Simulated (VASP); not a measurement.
# Tm3BF in VASP: settings compared, part 2 of 2

VASP 6.6.1. The steps go on from the part before.

**3. Single point, PBE**

This run uses another cell than the first one, of 24.40 Å³/atom.

File INCAR:

```
PREC = Accurate
ENCUT = 600
EDIFF = 1E-6
ISMEAR = 0
SIGMA = 0.1
LREAL = False
LASPH = True
NELM = 200
ALGO = Normal
ISIF = 2
LWAVE = False
LCHARG = True
GGA = PE
LELF = True
LVHAR = True
NBANDS = 26
GGA_COMPAT = False
LMAXMIX = 6
```

File KPOINTS:

```
Automatic mesh
0
Gamma
  8 8 8
```

File POSCAR:

```
Tm3BF
1.0
    4.9200280251      0.0000000000      0.0000000000
    0.0000000000      4.9200280251      0.0000000000
    0.0000000000      0.0000000000      5.0394060917
Tm B F
3 1 1
Direct
    0.5000000000      0.0000000000      0.0000000000
    0.5000000000      0.5000000000      0.5000000000
    0.0000000000      0.5000000000      0.0000000000
    0.5000000000      0.5000000000      0.0000000000
    0.0000000000      0.0000000000      0.0000000000
```

Potentials or basis: VASP PAW PBE potentials, release 64 (Tm_3, B, F), 4f in core.

The run is started by

```
$ cat potpaw_PBE.64/Tm_3/POTCAR potpaw_PBE.64/B/POTCAR potpaw_PBE.64/F/POTCAR > POTCAR
$ mpirun -np 1 vasp_std > vasp.out
```

It took 1.8 min on 1 thread of Intel Xeon 6975P-C (Granite Rapids), shared host; peak memory 0.43 GiB.

It converged, with:

```yaml
Free_energy: -26.1308 eV
Pressure: 0.4 GPa
Band_gap_on_the_k_mesh: zero (an odd number of electrons rules out a gap without spin polarisation)
```

Levels at points of the mesh, in eV from the Fermi level:
```tsv
k point	band 16	band 17	band 18	band 19	band 20	band 21	band 22	band 23
(0.00, 0.00, 0.00)	-0.64	-0.37	-0.23	-0.23	0.28	0.56	0.56	2.18
(0.50, 0.00, 0.00)	-1.60	-0.74	-0.64	-0.36	0.16	0.93	1.08	2.41
(0.50, 0.50, 0.00)	-2.86	-1.39	-0.01	-0.01	0.27	1.41	1.41	1.72
(0.00, 0.00, 0.50)	-0.49	-0.36	-0.36	-0.09	0.46	0.46	0.75	0.78
(0.50, 0.00, 0.50)	-2.94	-1.22	-0.02	0.07	0.80	1.42	1.46	2.02
(0.50, 0.50, 0.50)	-3.16	-3.16	-0.17	1.09	1.09	1.54	1.54	1.78
```

Caveat: spin-orbit coupling is left out, which moves the levels of the heavy elements; the 4f electrons are frozen in the core, so they carry no moment and show no levels; an odd number of electrons without spin polarisation forces a metal; a magnetic or distorted state may lie lower; the run has no spin polarisation. With open d or f shells a metallic result of PBE can be an artefact of self-interaction; +U or a hybrid may open a gap.

**4. Single point, PBE+D3(BJ)**

This run uses another cell than the first one, of 24.40 Å³/atom.

File INCAR:

```
SYSTEM = Tm3BF
PREC = Accurate
ENCUT = 600
EDIFF = 1E-6
ISMEAR = 0
SIGMA = 0.1
LREAL = .FALSE.
LASPH = .TRUE.
NELM = 200
ALGO = Normal
ISIF = 2
LWAVE = .FALSE.
LCHARG = .TRUE.
GGA = PE
IVDW = 12
LELF = .TRUE.
LVHAR = .TRUE.
NBANDS = 26
GGA_COMPAT = .FALSE.
LMAXMIX = 6
```

File KPOINTS:

```
Automatic mesh
0
G
  8 8 8
  0 0 0
```

POSCAR is that of step 3.

The run is started by

```
$ cat potpaw_PBE.64/Tm_3/POTCAR potpaw_PBE.64/B/POTCAR potpaw_PBE.64/F/POTCAR > POTCAR
$ mpirun -np 1 vasp_std > vasp.out
```

Run time: 2.1 min. Hardware: 1 thread of Intel Xeon 6975P-C (Granite Rapids), shared host; peak memory 0.44 GiB.

It converged, with:

| Item | Value |
| --- | --- |
| Free energy | -27.1797 eV |
| Pressure | -1.0 GPa |
| Band gap on the k mesh | zero (an odd number of electrons rules out a gap without spin polarisation) |
| Dispersion energy per atom | -0.210 eV |

Levels at points of the mesh, in eV from the Fermi level:
```tsv
k point	band 16	band 17	band 18	band 19	band 20	band 21	band 22	band 23
(0.00, 0.00, 0.00)	-0.64	-0.37	-0.23	-0.23	0.28	0.56	0.56	2.18
(0.50, 0.00, 0.00)	-1.60	-0.74	-0.64	-0.36	0.16	0.93	1.08	2.41
(0.50, 0.50, 0.00)	-2.86	-1.39	-0.01	-0.01	0.27	1.41	1.41	1.72
(0.00, 0.00, 0.50)	-0.49	-0.36	-0.36	-0.09	0.46	0.46	0.75	0.78
(0.50, 0.00, 0.50)	-2.94	-1.22	-0.02	0.07	0.80	1.42	1.46	2.02
(0.50, 0.50, 0.50)	-3.16	-3.16	-0.17	1.09	1.09	1.54	1.54	1.78
```

Caveat: three body term missing; spin-orbit coupling is left out, which moves the levels of the heavy elements; the 4f electrons are frozen in the core, so they carry no moment and show no levels; an odd number of electrons without spin polarisation forces a metal; a magnetic or distorted state may lie lower; the run has no spin polarisation.

**5. Single point, PBE**

This run uses another cell than the first one, of 24.40 Å³/atom.

File INCAR:

```
SYSTEM = Tm3BF
PREC     = Accurate       ! precision mode
ENCUT    = 600            ! plane-wave cutoff, eV
EDIFF    = 1E-6           ! SCF threshold, eV
ISMEAR   = 0              ! smearing method
SIGMA    = 0.1            ! smearing width, eV
LREAL    = .False.        ! projectors in reciprocal space
LASPH    = .True.         ! aspherical terms in the spheres
NELM     = 200            ! most SCF steps
ALGO     = Normal         ! electronic algorithm
ISIF     = 2              ! what is computed and relaxed
LWAVE    = .False.        ! write WAVECAR
LCHARG   = .False.        ! write CHGCAR
GGA      = PE             ! functional
NBANDS   = 26             ! bands
GGA_COMPAT= .False.      
LMAXMIX  = 6              ! l up to which the mixer works
```

File KPOINTS:

```
Automatic mesh
0
Gamma
  8 8 8
  0.5 0.5 0.5
```

POSCAR is that of step 4.

Potentials or basis: VASP PAW PBE potentials, release 64 (Tm_3, B, F), 4f in core.

The run is started by

```
$ cat potpaw_PBE.64/Tm_3/POTCAR potpaw_PBE.64/B/POTCAR potpaw_PBE.64/F/POTCAR > POTCAR
$ mpirun -np 1 vasp_std > vasp.out
```

OUTCAR:

```text
SYSTEM = Tm3BF
   PREC = Accurate
   ENCUT = 600
   EDIFF = 1E-6
   ISMEAR = 0
   LREAL = .False.
   LASPH = .True.
   NELM = 200
   ISIF = 2
   GGA = PE

 ion  position               nearest neighbor table
   1  0.500  0.000  0.000-   4 2.46   5 2.46   4 2.46   5 2.46   3 3.48   3 3.48   3 3.48   3 3.48
                             2 3.52   2 3.52   2 3.52   2 3.52
   2  0.500  0.500  0.500-   4 2.52   4 2.52   1 3.52   1 3.52   3 3.52   3 3.52   1 3.52   1 3.52
                             3 3.52   3 3.52
   3  0.000  0.500  0.000-   4 2.46   5 2.46   5 2.46   4 2.46   1 3.48   1 3.48   1 3.48   1 3.48
[... 905 lines left out ...]
  -------------------------------------------------------------------------------------
  Total        0.3232218      0.3232218      0.2615288      0.0000000      0.0000000      0.0000000
  in kB        4.2451858      4.2451858      3.4349115      0.0000000      0.0000000      0.0000000
  external PRESSURE =       3.9750944 kB  Pullay stress =       0.0000000 kB

 VOLUME and BASIS-vectors are now :
 -----------------------------------------------------------------------------
  energy-cutoff  :      600.00
  volume of cell :      121.99
      direct lattice vectors                 reciprocal lattice vectors
     4.920028025  0.000000000  0.000000000     0.203250875  0.000000000  0.000000000
     0.000000000  4.920028025  0.000000000     0.000000000  0.203250875  0.000000000
     0.000000000  0.000000000  5.039406092     0.000000000  0.000000000  0.198436082

 POSITION                                       TOTAL-FORCE (eV/Angst)
 -----------------------------------------------------------------------------------
      2.46001      0.00000      0.00000         0.000000      0.000000      0.000000
      2.46001      2.46001      2.51970         0.000000      0.000000      0.000000
      0.00000      2.46001      0.00000         0.000000      0.000000      0.000000
      2.46001      2.46001      0.00000         0.000000      0.000000      0.000000
      0.00000      0.00000      0.00000         0.000000      0.000000      0.000000
 -----------------------------------------------------------------------------------
    total drift:                               -0.000000      0.000000     -0.000000

  FREE ENERGIE OF THE ION-ELECTRON SYSTEM (eV)
  ---------------------------------------------------
  free  energy   TOTEN  =       -26.1310770045 eV

  energy  without entropy=      -26.1142758890  energy(sigma->0) =      -26.12267645
```

stdout:

```text
POSCAR found type information on POSCAR TmB F
 POSCAR found :  3 types and       5 ions
 scaLAPACK will be used
 LDA part: xc-table for (Slater+PW92), standard interpolation
 POSCAR, INCAR and KPOINTS ok, starting setup
 FFT: planning ... GRIDC
 FFT: planning ... GRID_SOFT
 FFT: planning ... GRID
 WAVECAR not read
 entering main loop
```

Run time: 62 s. Hardware: 1 thread of Intel Xeon 6975P-C (Granite Rapids), shared host; peak memory 0.33 GiB.

Results:

* Free energy: -26.1311 eV
* Pressure: 0.4 GPa
* Band gap on the k mesh: zero (an odd number of electrons rules out a gap without spin polarisation)

Levels at points of the mesh, in eV from the Fermi level:
```tsv
k point	band 16	band 17	band 18	band 19	band 20	band 21
(0.06, 0.06, 0.06)	-0.66	-0.44	-0.33	-0.21	0.21	0.44
```

Caveat: spin-orbit coupling is left out, which moves the levels of the heavy elements; the 4f electrons are frozen in the core, so they carry no moment and show no levels; an odd number of electrons without spin polarisation forces a metal; a magnetic or distorted state may lie lower; the run has no spin polarisation. Spin polarisation is off, so any magnetic state and its effect on volume and gap are missing.

**6. Summary**

```csv
level,cell,k mesh,gap on the mesh (eV),pressure (GPa)
PBE,"a = 4.908, b = 4.908, c = 5.029 Å, 5 atoms",4 × 4 × 4,none,0.7
PBE,"a = 4.920, b = 4.920, c = 5.039 Å, 5 atoms",8 × 8 × 8,none,0.4
PBE+D3(BJ),"a = 4.920, b = 4.920, c = 5.039 Å, 5 atoms",8 × 8 × 8,none,-1.0
PBE,"a = 4.920, b = 4.920, c = 5.039 Å, 5 atoms","8 × 8 × 8, shifted",none,0.4
```

Alike in all rows: task single point; potentials or basis VASP PAW PBE potentials, release 64 (Tm_3, B, F), 4f in core; no spin polarisation; cutoff (eV) 600; smearing gaussian 0.1 eV.

Caveats: spin-orbit coupling is left out, which moves the levels of the heavy elements; the 4f electrons are frozen in the core, so they carry no moment and show no levels; an odd number of electrons without spin polarisation forces a metal; a magnetic or distorted state may lie lower; the run has no spin polarisation; three body term missing (at least some runs).

Total energies depend on the potentials used, so only differences within one code and one set of settings carry meaning.
